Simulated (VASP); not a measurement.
Al2Au: electric field gradients with PBE

Al2Au:

```
CELL_PARAMETERS angstrom
0.00000 3.00000 3.00000
3.00000 0.00000 3.00000
3.00000 3.00000 0.00000
ATOMIC_POSITIONS crystal
Al 0.25000 0.25000 0.25000
Al 0.75000 0.75000 0.75000
Au 0.00000 0.00000 0.00000
```

- Program: VASP 6.6.1
- Task: electric field gradients
- Functional: PBE
- Potentials or basis: VASP PAW PBE potentials, release 64 (Al, Au)
- Cutoff: 400 eV
- k mesh: 10 × 10 × 10
- Occupations: fermi-dirac, width 0.03 eV
- Spin: no spin polarisation
- Dipole correction: no
- Further INCAR settings: ALGO = Normal; EDIFF = 1e-08; NBANDS = 16

```yaml
Pressure: 3.2 GPa
Band_gap_on_the_k_mesh: zero (an odd number of electrons rules out a gap without spin polarisation)
Largest_electric_field_gradient_by_atom: under 0.05 V/Å² on every atom
```

Levels at points of the mesh, in eV from the Fermi level:
```csv
k point,band 5,band 6,band 7,band 8,band 9,band 10,band 11,band 12,band 13,band 14
"(0.00, 0.00, 0.00)",-5.63,-5.63,2.25,2.97,2.97,2.97,3.92,3.92,3.92,5.75
"(0.50, 0.00, 0.00)",-5.51,-5.51,-5.44,0.37,0.37,3.30,3.61,3.82,3.82,8.85
"(0.50, 0.50, 0.00)",-5.78,-5.33,-5.01,-2.10,-2.10,1.27,2.11,7.65,9.83,9.83
```

Wall time 33 s on 1 thread of Intel Xeon 8481C, on a shared host, peak memory 0.17 GiB.

Caveat: the cell stands under pressure; spin-orbit coupling is left out, which moves the levels of the heavy elements.
